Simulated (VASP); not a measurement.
# Ga (I4/mmm) in VASP: a series of runs

Runs on Ga. Level: PBEsol. Tasks: electric field gradients.

All numbers are computed with VASP 6.6.1; they aren't measurements. Logs are shortened: lines on timing, memory, paths and dates and some standing lists are left out, and cuts for length are marked.

## 1. The cell of the first run

It takes space group I4/mmm (No. 139, tetragonal). The conventional cell has a = 2.808 Å, b = 2.808 Å, c = 4.503 Å, α = 90.00°, β = 90.00°, γ = 90.00°. Ga (site symmetry 4/mmm) has 12 Ga at 2.81 to 3.00 Å within 3.7 Å.

## 2. Electric field gradients, PBEsol (zz strain of +1 %)

The input, INCAR:

```
SYSTEM = Ga
PREC = Accurate
ENCUT = 400
EDIFF = 1E-8
ISMEAR = -1
SIGMA = 0.03
LREAL = .False.
LASPH = .True.
NELM = 120
ALGO = Normal
ISIF = 2
LWAVE = .False.
LCHARG = .False.
GGA = PS
LEFG = .True.
NBANDS = 12
GGA_COMPAT = .False.
```

The input, KPOINTS:

```
regular mesh
0
Gamma
  16 16 16
  0 0 0
```

The input, POSCAR:

```
Ga
1.0
   -1.4040000000      1.4040000000      2.2512900000
    1.4040000000     -1.4040000000      2.2512900000
    1.4040000000      1.4040000000     -2.2512900000
Ga
1
Direct
    0.0000000000      0.0000000000      0.0000000000
```

Potentials or basis: VASP PAW PBE potentials, release 64 (Ga_d).

On the command line:

```
$ cat potpaw_PBE.64/Ga_d/POTCAR > POTCAR
$ mpirun -np 1 vasp_std > vasp.out
```

OUTCAR:

```text
SYSTEM = Ga
   PREC = Accurate
   ENCUT = 400
   EDIFF = 1E-8
   ISMEAR = -1
   LREAL = .False.
   LASPH = .True.
   NELM = 120
   ISIF = 2
   GGA = PS

 ion  position               nearest neighbor table
   1  0.000  0.000  0.000-

  LATTYP: Found a body centered tetragonal cell.
 ALAT       =     2.8080000000
 C/A-ratio  =     1.6034829060

  Lattice vectors:

 A1 = (  -1.4040000000,   1.4040000000,   2.2512900000)
 A2 = (   1.4040000000,  -1.4040000000,   2.2512900000)
 A3 = (   1.4040000000,   1.4040000000,  -2.2512900000)

Analysis of symmetry for initial positions (statically):
=====================================================================
 Subroutine PRICEL returns:
 Original cell was already a primitive cell.

 Routine SETGRP: Setting up the symmetry group for a
 body centered tetragonal supercell.

 Subroutine GETGRP returns: Found 16 space group operations
 (whereof 16 operations were pure point group operations)
 out of a pool of 16 trial point group operations.

The static configuration has the point symmetry D_4h.

Analysis of symmetry for dynamics (positions and initial velocities):
=====================================================================
 Subroutine PRICEL returns:
 Original cell was already a primitive cell.

 Routine SETGRP: Setting up the symmetry group for a
 body centered tetragonal supercell.

 Subroutine GETGRP returns: Found 16 space group operations
 (whereof 16 operations were pure point group operations)
 out of a pool of 16 trial point group operations.

The dynamic configuration has the point symmetry D_4h.

 Subroutine INISYM returns: Found 16 space group operations
 (whereof 16 operations are pure point group operations),
 and found     1 'primitive' translations

----------------------------------------------------------------------------------------

                                     Primitive cell

  volume of cell :      17.7511

  direct lattice vectors                    reciprocal lattice vectors
    -1.404000000  1.404000000  2.251290000     0.000000000  0.356125356  0.222094888
     1.404000000 -1.404000000  2.251290000     0.356125356  0.000000000  0.222094888
     1.404000000  1.404000000 -2.251290000     0.356125356  0.356125356  0.000000000

  length of vectors
     3.001789244  3.001789244  3.001789244     0.419703953  0.419703953  0.503637309

  position of ions in fractional coordinates (direct lattice)
     0.000000000  0.000000000  0.000000000

  ion indices of the primitive-cell ions
   primitive index   ion index
                 1           1

----------------------------------------------------------------------------------------

 KPOINTS: regular mesh

Automatic generation of k-mesh.
 Grid dimensions read from file:
 generate k-points for:   16   16   16

 Generating k-lattice:

  Cartesian coordinates                     Fractional coordinates (reciprocal lattice)
     0.000000000  0.022257835  0.013880930     0.062500000  0.000000000 -0.000000000
     0.022257835  0.000000000  0.013880930     0.000000000  0.062500000 -0.000000000
     0.022257835  0.022257835  0.000000000     0.000000000  0.000000000  0.062500000

  Length of vectors
     0.026231497  0.026231497  0.031477332

  Shift w.r.t. Gamma in fractional coordinates (k-lattice)
     0.000000000  0.000000000  0.000000000

 Subroutine IBZKPT returns following result:
 ===========================================

 Found    349 irreducible k-points:

 Following reciprocal coordinates:
            Coordinates               Weight
  0.000000  0.000000  0.000000      1.000000
  0.062500 -0.000000  0.000000      8.000000
  0.125000 -0.000000  0.000000      8.000000
  0.187500 -0.000000  0.000000      8.000000
  0.250000 -0.000000  0.000000      8.000000
  0.312500 -0.000000  0.000000      8.000000
[... 16 lines left out ...]
 -0.125000  0.062500 -0.000000     16.000000
 -0.062500  0.062500  0.000000      4.000000
 [... further k-points ...]
   k-points           NKPTS =    349   k-points in BZ     NKDIM =    349   number of bands    NBANDS=     12
   number of dos      NEDOS =    301   number of ions     NIONS =      1
   total plane-waves  NPLWV =   8000
   dimension x,y,z NGX =    20 NGY =   20 NGZ =   20
   dimension x,y,z NGXF=    40 NGYF=   40 NGZF=   40
   ions per type =               1
   NGX,Y,Z   is equivalent  to a cutoff of  11.08, 11.08, 11.08 a.u.
   NGXF,Y,Z  is equivalent  to a cutoff of  22.15, 22.15, 22.15 a.u.
 SYSTEM =  Ga
   PREC   = accura    normal or accurate (medium, high low for compatibility)
   ISTART =      0    job   : 0-new  1-cont  2-samecut
   ICHARG =      2    charge: 1-file 2-atom 10-const
   ISPIN  =      1    spin polarized calculation?
   LNONCOLLINEAR =      F non collinear calculations
   LSORBIT =      F    spin-orbit coupling
   LASPH  =      T    aspherical Exc in radial PAW
   ENCUT  =  400.0 eV  29.40 Ry    5.42 a.u.   4.90  4.90  4.90*2*pi/ulx,y,z
   NELM   =    120;   NELMIN=  2; NELMDL= -5     # of ELM steps
   EDIFF  = 0.1E-07   stopping-criterion for ELM
   LREAL  =      F    real-space projection
   EDIFFG = 0.1E-06   stopping-criterion for IOM
   NSW    =      0    number of steps for IOM
   IBRION =     -1    ionic relax: 0-MD 1-quasi-New 2-CG
   NFREE  =      0    steps in history (QN), initial steepest desc. (CG)
   ISIF   =      2    stress and relaxation
   ISYM   =      2    0-nonsym 1-usesym 2-fastsym
   POTIM  = 0.5000    time-step for ionic-motion
   TEBEG  =    0.0;   TEEND  =   0.0 temperature during run
   PSTRESS=    0.0 pullay stress
   NELECT =      13.0000    total number of electrons
   NUPDOWN=      -1.0000    fix difference up-down
   EMIN   =  10.00;   EMAX   =-10.00  energy-range for DOS
   EFERMI =   0.00;   METHOD = LEGACY
   ISMEAR =    -1;   SIGMA  =   0.03  broadening in eV -4-tet -1-fermi 0-gaus
   EFERMI_NEDOS =   21; number of points for ismear=-14 and -15
   IALGO  =     38    algorithm
   IMIX   =      4    mixing-type and parameters
     AMIX     =   0.40;   BMIX     =  1.00
     AMIX_MAG =   1.60;   BMIX_MAG =  1.00
  volume/ion in A,a.u.               =      17.75       119.79
  Fermi-wavevector in a.u.,A,eV,Ry     =   1.475641  2.788557 29.626911  2.177517
  Thomas-Fermi vector in A             =   2.590265
   LORBIT       =      0    0 simple, 1 ext, 2 COOP (PROOUT), +10 PAW based schemes
   GGA     = PS    functional components
   LHFCALC =     F    Hartree Fock is set to
   AEXX    =    0.0000 exact exchange contribution
   IVDW    =     0    specifies the selected vdW correction
   LEPSILON=     F    determine dielectric tensor
   LRPA    =     F    only Hartree local field effects (RPA)
 non-spin polarized calculation
  energy-cutoff  :      400.00
  volume of cell :       17.75
 maximum number of plane-waves:       344
   NGX =  9   NGY =  9   NGZ =  9

 number of electron      13.0000015 magnetization

 Free energy of the ion-electron system (eV)
  ---------------------------------------------------
  ext. energy  EPLUGINS =         0.00000000
  ---------------------------------------------------
  free energy    TOTEN  =        -3.33636303 eV

  energy without entropy =       -3.33577378  energy(sigma->0) =       -3.33606840

 E-fermi :   5.9810     XC(G=0): -11.4588

 val. band max:        5.9400310680   @ k =  -0.2500   0.5000   0.2500
 cond. band min:       6.0226983025   @ k =   0.2500   0.2500   0.1875
 fundamental gap:      0.0826672345
 Fermi energy:         5.9810477671

 k-point     1 :       0.0000    0.0000    0.0000
  band No.  band energies     occupation
      1      -9.0107      2.00000
      2      -8.8681      2.00000
      3      -8.8681      2.00000
      4      -8.8571      2.00000
      5      -8.7064      2.00000
      6      -5.5506      2.00000
      7      18.8762      0.00000
      8      18.8853      0.00000
      9      18.8853      0.00000
     10      22.3521      0.00000
     11      22.3959      0.00000
     12      23.0415      0.00000

 k-point     2 :       0.0625   -0.0000    0.0000
  band No.  band energies     occupation
      1      -9.0045      2.00000
      2      -8.8708      2.00000
      3      -8.8634      2.00000
      4      -8.8547      2.00000
      5      -8.7095      2.00000
      6      -5.4450      2.00000
      7      17.5420      0.00000
      8      18.5025      0.00000
      9      18.7596      0.00000
     10      21.4662      0.00000
     11      22.8491      0.00000
     12      23.3472      0.00000
[... 316 lines left out ...]
 k-point    24 :      -0.0625    0.0625    0.0000
  band No.  band energies     occupation
      1      -8.9952      2.00000
      2      -8.8765      2.00000
      3      -8.8619      2.00000
      4      -8.8517      2.00000
      5      -8.7140      2.00000
      6      -5.3989      2.00000
      7      17.7354      0.00000
      8      18.0199      0.00000
      9      18.3620      0.00000
     10      20.6379      0.00000
     11      23.6404      0.00000
     12      23.7600      0.00000

 [... further k-points ...]

------------------------ aborting loop because EDIFF is reached ----------------------------------------

  FORCE on cell =-STRESS in cart. coord.  units (eV):
  Direction    XX          YY          ZZ          XY          YZ          ZX
  --------------------------------------------------------------------------------------
  -------------------------------------------------------------------------------------
  Total        0.0268635      0.0268635     -0.1878683      0.0000000     -0.0000000      0.0000000
  in kB        2.4246395      2.4246395    -16.9565824      0.0000000     -0.0000000      0.0000000
  external PRESSURE =      -4.0357678 kB  Pullay stress =       0.0000000 kB

 VOLUME and BASIS-vectors are now :
 -----------------------------------------------------------------------------
  energy-cutoff  :      400.00
  volume of cell :       17.75
      direct lattice vectors                 reciprocal lattice vectors
    -1.404000000  1.404000000  2.251290000     0.000000000  0.356125356  0.222094888
     1.404000000 -1.404000000  2.251290000     0.356125356  0.000000000  0.222094888
     1.404000000  1.404000000 -2.251290000     0.356125356  0.356125356  0.000000000

 POSITION                                       TOTAL-FORCE (eV/Angst)
 -----------------------------------------------------------------------------------
      0.00000      0.00000      0.00000        -0.000000      0.000000     -0.000000
 -----------------------------------------------------------------------------------
    total drift:                                0.000000     -0.000000      0.000000

  FREE ENERGIE OF THE ION-ELECTRON SYSTEM (eV)
  ---------------------------------------------------
  free  energy   TOTEN  =        -3.3363630253 eV

  energy  without entropy=       -3.3357737837  energy(sigma->0) =       -3.33606840

 Electric field gradients (V/A^2)
---------------------------------------------------------------------
 ion       V_xx      V_yy      V_zz      V_xy      V_xz      V_yz
---------------------------------------------------------------------
   1     -11.941   -11.941    23.882    -0.000     0.002     0.002
---------------------------------------------------------------------

 Electric field gradients after diagonalization (V/A^2)
 (convention: |V_zz| > |V_xx| > |V_yy|)
----------------------------------------------------------------------
 ion       V_xx      V_yy      V_zz     asymmetry (V_yy - V_xx)/ V_zz
----------------------------------------------------------------------
   1     -11.941   -11.941    23.882       0.000
----------------------------------------------------------------------

           NMR quadrupolar parameters

 Cq : quadrupolar parameter    Cq=e*Q*V_zz/h
 eta: asymmetry parameters     (V_yy - V_xx)/ V_zz
 Q  : nuclear electric quadrupole moment in mb (millibarn)
----------------------------------------------------------------------
 ion       Cq(MHz)       eta       Q (mb)
----------------------------------------------------------------------
   1       0.058       0.000       1.000
----------------------------------------------------------------------
```

Run time: 45 s. Hardware: 1 thread of Intel Xeon (Emerald Rapids), shared host; peak memory 0.16 GiB.

What came out:

```
Free energy                             : -3.3364 eV
Pressure                                : -0.4 GPa
Band gap on the k mesh                  : zero (an odd number of electrons rules out a gap without spin polarisation)
Largest electric field gradient by atom : Ga +23.9 V/Å²
```

Stress tensor (GPa, compression positive):
```
 0.24  0.00  0.00
 0.00  0.24  0.00
 0.00  0.00 -1.70
```

Electric field gradients, principal values (V/Å²):
```csv
atom,least,middle,greatest (by size)
1 Ga,-11.941,-11.941,23.882
```

Caveat: the cell differs from its parent crystal (zz strain of +1 %); without QUAD_EFG the Cq values of the log hold for a quadrupole moment of 1 mb, not for the nuclei; the PAW data sets were made with another functional, which shifts forces and pressure a little.

(Part 1 of 2 ends here.)

The gap in the log of VASP goes by the Fermi energy; the results here count the filled bands.